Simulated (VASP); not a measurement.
# CoSi16 (a cell with a defect) in VASP: single point with PBE+D3(BJ)

Aim: the single point of CoSi16 (a cell with a defect) with PBE+D3(BJ).

All numbers are computed with VASP 6.6.1; they aren't measurements. Logs are shortened: lines on timing, memory, paths and dates and some standing lists are left out, and cuts for length are marked.

## (1) The cell of the first run

The cell holds a defect, 17 atoms: a = 7.679 Å, b = 7.679 Å, c = 7.679 Å, α = 60.00°, β = 60.00°, γ = 60.00°.

## (2) Single point, PBE+D3(BJ), collinear spin, ferromagnetic start

Contents of INCAR:

```
SYSTEM = CoSi16
PREC = Accurate
ENCUT = 520
EDIFF = 1E-6
ISMEAR = 0
SIGMA = 0.05
LREAL = .FALSE.
LASPH = .TRUE.
NELM = 200
ALGO = Normal
ISIF = 2
LWAVE = .FALSE.
LCHARG = .FALSE.
ISPIN = 2
MAGMOM = 0 0 0 0 0 0 0 0 0 0 0 0 0 0 0 0 0.32
LORBIT = 11
LMAXMIX = 4
GGA = PE
IVDW = 12
NBANDS = 54
GGA_COMPAT = .FALSE.
```

Contents of KPOINTS:

```
regular mesh
0
G
  2 2 2
  0 0 0
```

Contents of POSCAR:

```
CoSi16
1.0
    0.0000000000      5.4300000000      5.4300000000
    5.4300000000      0.0000000000      5.4300000000
    5.4300000000      5.4300000000      0.0000000000
Si Co
16 1
Direct
    0.0008811234     -0.0057883057      0.0124273481
    0.1361350829      0.1310695212      0.1122708103
   -0.0006704420     -0.0083255064      0.4845601289
    0.0949317680      0.1139059853      0.6401468692
    0.0025127072      0.5044049724     -0.0056309392
    0.1298944751      0.6182075506      0.1279885820
    0.0056562615      0.4843619705      0.5022365562
    0.1300861878      0.6163390424      0.6195055249
    0.5107139042      0.0004196133     -0.0083505525
    0.6192722836      0.1224155617      0.1360945672
    0.4670215470      0.0061241252      0.5100688766
    0.6188437385      0.1211995396      0.6162391344
    0.5071091160      0.4983345304     -0.0017209024
    0.6286889503      0.6268616943      0.1210985267
    0.5066018416      0.4969659300      0.4940337017
    0.6198850829      0.6266688766      0.6246005525
    0.8360150092      0.8556002762      0.3947511050
```

Potentials or basis: VASP PAW PBE potentials, release 64 (Si, Co).

The run is started by

```sh
$ cat potpaw_PBE.64/Si/POTCAR potpaw_PBE.64/Co/POTCAR > POTCAR
$ mpirun -np 1 vasp_std > vasp.out
```

OUTCAR:

```text
SYSTEM = CoSi16
   PREC = Accurate
   ENCUT = 520
   EDIFF = 1E-6
   ISMEAR = 0
   LREAL = .FALSE.
   LASPH = .TRUE.
   NELM = 200
   ISIF = 2
   ISPIN = 2
   LORBIT = 11
   GGA = PE
   IVDW = 12
 IVDW          = 12

 ion  position               nearest neighbor table
   1  0.001  0.994  0.012-   2 2.34   4 2.35   6 2.36  10 2.39  17 2.42
   2  0.136  0.131  0.112-   1 2.34   5 2.34   3 2.34   9 2.35  17 3.13
   3  0.999  0.992  0.485-   2 2.34   4 2.35   8 2.36  12 2.39  17 2.46
   4  0.095  0.114  0.640-   7 2.33  11 2.34   1 2.35   3 2.35
   5  0.003  0.504  0.994-   2 2.34  14 2.34   6 2.35   8 2.35
   6  0.130  0.618  0.128-   7 2.35   5 2.35   1 2.36  13 2.37  17 2.76
   7  0.006  0.484  0.502-   4 2.33   8 2.34   6 2.35  17 2.35  16 2.42
   8  0.130  0.616  0.620-   7 2.34   5 2.35   3 2.36  15 2.36  17 2.83
   9  0.511  0.000  0.992-  14 2.34   2 2.35  10 2.36  12 2.36
  10  0.619  0.122  0.136-  11 2.35   9 2.36  13 2.36   1 2.39  17 2.60
  11  0.467  0.006  0.510-  17 2.32   4 2.34  12 2.35  10 2.35  16 2.39
  12  0.619  0.121  0.616-  11 2.35   9 2.36  15 2.36   3 2.39  17 2.66
  13  0.507  0.498  0.998-  14 2.34  16 2.34  10 2.36   6 2.37
  14  0.629  0.627  0.121-  13 2.34  15 2.34   9 2.34   5 2.34
  15  0.507  0.497  0.494-  14 2.34  16 2.34  12 2.36   8 2.36
  16  0.620  0.627  0.625-  15 2.34  13 2.34  11 2.39  17 2.42   7 2.42
  17  0.836  0.856  0.395-  11 2.32   7 2.35  16 2.42   1 2.42   3 2.46  10 2.60  12 2.66   6 2.76
                             8 2.83   2 3.13

  LATTYP: Found a face centered cubic cell.
 ALAT       =    10.8600000000

  Lattice vectors:

 A1 = (   0.0000000000,   5.4300000000,   5.4300000000)
 A2 = (   5.4300000000,   0.0000000000,   5.4300000000)
 A3 = (   5.4300000000,   5.4300000000,   0.0000000000)

Analysis of symmetry for initial positions (statically):
=====================================================================
 Subroutine PRICEL returns:
 Original cell was already a primitive cell.

 Routine SETGRP: Setting up the symmetry group for a
 face centered cubic supercell.

 Subroutine GETGRP returns: Found  1 space group operations
 (whereof  1 operations were pure point group operations)
 out of a pool of 48 trial point group operations.

The static configuration has the point symmetry C_1 .

Analysis of symmetry for dynamics (positions and initial velocities):
=====================================================================
 Subroutine PRICEL returns:
 Original cell was already a primitive cell.

 Routine SETGRP: Setting up the symmetry group for a
 face centered cubic supercell.

 Subroutine GETGRP returns: Found  1 space group operations
 (whereof  1 operations were pure point group operations)
 out of a pool of 48 trial point group operations.

The dynamic configuration has the point symmetry C_1 .

[... 172 lines left out ...]
  energy without entropy =      -91.36798167  energy(sigma->0) =      -91.36934233

 E-fermi :   6.4937     XC(G=0):  -9.6858

 val. band max:        6.4521730797   @ k =   0.0000   0.0000   0.0000
 cond. band min:       6.5251881043   @ k =   0.0000   0.5000   0.0000
 fundamental gap:      0.0730150246
 Fermi energy:         6.4937354575

 spin component 1

 k-point     1 :       0.0000    0.0000    0.0000
  band No.  band energies     occupation
      1      -5.8719      1.00000
      2      -3.5473      1.00000
      3      -3.4954      1.00000
      4      -3.4767      1.00000
      5      -3.4589      1.00000
      6      -1.8869      1.00000
[... 397 lines left out ...]
     47      10.4467      0.00000
     48      10.5365      0.00000
 Fermi energy:         6.4937354575

 spin component 2

 k-point     1 :       0.0000    0.0000    0.0000
  band No.  band energies     occupation
      1      -5.8531      1.00000
      2      -3.5236      1.00000
      3      -3.4771      1.00000
      4      -3.4503      1.00000
      5      -3.4415      1.00000
      6      -1.8822      1.00000
[... 397 lines left out ...]
     47      10.4592      0.00000
     48      10.5583      0.00000
 [bands above 48 left out]

------------------------ aborting loop because EDIFF is reached ----------------------------------------

 Edisp (eV)   -5.54551

 E8    (eV) :    -2.3025

  FORCE on cell =-STRESS in cart. coord.  units (eV):
  Direction    XX          YY          ZZ          XY          YZ          ZX
  --------------------------------------------------------------------------------------
  -------------------------------------------------------------------------------------
  Total      -2.77218    -2.49914     0.08138    -0.51663     0.09254     0.01356
  in kB     -13.87085   -12.50468     0.40719    -2.58500     0.46302     0.06786
  external pressure =       -8.66 kB  Pullay stress =        0.00 kB

 VOLUME and BASIS-vectors are now :
 -----------------------------------------------------------------------------
  energy-cutoff  :      520.00
  volume of cell :      320.21
      direct lattice vectors                 reciprocal lattice vectors
     0.000000000  5.430000000  5.430000000    -0.092081031  0.092081031  0.092081031
     5.430000000  0.000000000  5.430000000     0.092081031 -0.092081031  0.092081031
     5.430000000  5.430000000  0.000000000     0.092081031  0.092081031 -0.092081031

 POSITION                                       TOTAL-FORCE (eV/Angst)
 -----------------------------------------------------------------------------------
      5.46605      0.07227      5.40335         0.003676      0.001658      0.004352
      1.32134      1.34884      1.45092        -0.008583      0.004725      0.015092
      8.01595      8.05752     10.81115        -0.007589     -0.006693      0.009981
      4.09451      3.99148      1.13399         0.008180     -0.024175     -0.031264
      8.13834      5.41307      2.75256        -0.006261      0.010159      0.017869
      4.05185      1.40031      4.06219         0.008480      0.003733     -0.000091
[... 9 lines left out ...]
      6.79439      6.75756      6.76879         0.007344     -0.013127     -0.005653
      6.78941      6.68306      9.18547         0.059878      0.033714      0.023825
 -----------------------------------------------------------------------------------
    total drift:                               -0.000002     -0.000019      0.000094

  FREE ENERGIE OF THE ION-ELECTRON SYSTEM (eV)
  ---------------------------------------------------
  free  energy   TOTEN  =       -96.9162080811 eV

  energy  without entropy=      -96.9134867735  energy(sigma->0) =      -96.91484743

 total charge

# of ion       s       p       d       tot
------------------------------------------
    1        0.732   0.956   0.000   1.688
    2        0.745   0.947   0.000   1.692
    3        0.731   0.956   0.000   1.687
    4        0.761   0.918   0.000   1.679
    5        0.742   0.952   0.000   1.694
    6        0.736   0.945   0.000   1.681
[... 9 lines left out ...]
   16        0.734   0.948   0.000   1.682
   17        0.387   0.423   7.552   8.362
--------------------------------------------------
tot         12.217  15.583   7.552  35.351

 magnetization (x)

# of ion       s       p       d       tot
------------------------------------------
    1       -0.000   0.018   0.000   0.018
    2        0.000   0.007   0.000   0.007
    3       -0.000   0.018   0.000   0.018
    4       -0.001  -0.001   0.000  -0.003
    5       -0.001   0.005   0.000   0.004
    6       -0.000   0.008   0.000   0.007
[... 9 lines left out ...]
   16       -0.002   0.006   0.000   0.004
   17        0.002   0.004   0.731   0.737
--------------------------------------------------
tot         -0.003   0.158   0.731   0.886
```

stdout:

```text
POSCAR found type information on POSCAR SiCo
 POSCAR found :  2 types and      17 ions
 scaLAPACK will be used
 -----------------------------------------------------------------------------
|                                                                             |
|                                                                             |
|     You have a (more or less) 'large supercell' and for larger cells it     |
|     might be more efficient to use real-space projection operators.         |
|     Therefore, try LREAL= Auto in the INCAR file.                           |
|     Mind: For very accurate calculation, you might also keep the            |
|     reciprocal projection scheme (i.e. LREAL=.FALSE.).                      |
|                                                                             |
 -----------------------------------------------------------------------------

 LDA part: xc-table for (Slater+PW92), standard interpolation
 POSCAR, INCAR and KPOINTS ok, starting setup
 FFT: planning ... GRIDC
 FFT: planning ... GRID_SOFT
 FFT: planning ... GRID
 WAVECAR not read
 entering main loop
```

Run time: 11 min. Hardware: 1 thread of Oxide Virtual Turin-like, shared host; peak memory 0.71 GiB.

What came out:

```
Free energy                                           : -96.9162 eV
Pressure                                              : -0.9 GPa
Largest force                                         : 0.073 eV/Å
Band gap on the k mesh                                : 0.07 eV
Net moment                                            : 1.00 μB per cell
Site moments                                          : Si +0.02, +0.01, -0.00, +0.00 (each value once); Co +0.74 μB
Valence electrons inside the program's atomic spheres : Si 1.69, 1.68, 1.70 (each value once); Co 8.36
Dispersion energy per atom                            : -0.326 eV
```

Forces in eV/Å, atoms in the order of the input:
```
Si   0.004  0.002  0.004
Si  -0.009  0.005  0.015
Si  -0.008 -0.007  0.010
Si   0.008 -0.024 -0.031
Si  -0.006  0.010  0.018
Si   0.008  0.004  0.000
Si   0.012 -0.019 -0.003
Si  -0.014 -0.006 -0.005
Si  -0.011  0.013  0.010
Si   0.007  0.014 -0.010
Si  -0.007 -0.004 -0.024
Si  -0.014 -0.016 -0.019
Si  -0.002  0.008 -0.004
Si  -0.020 -0.003  0.020
Si  -0.016  0.002  0.002
Si   0.007 -0.013 -0.006
Co   0.060  0.034  0.024
```

Stress tensor (GPa, compression positive):
```
-1.39 -0.26  0.01
-0.26 -1.25  0.05
 0.01  0.05  0.04
```

Caveat: the k points lie up to 0.50 Å⁻¹ apart.
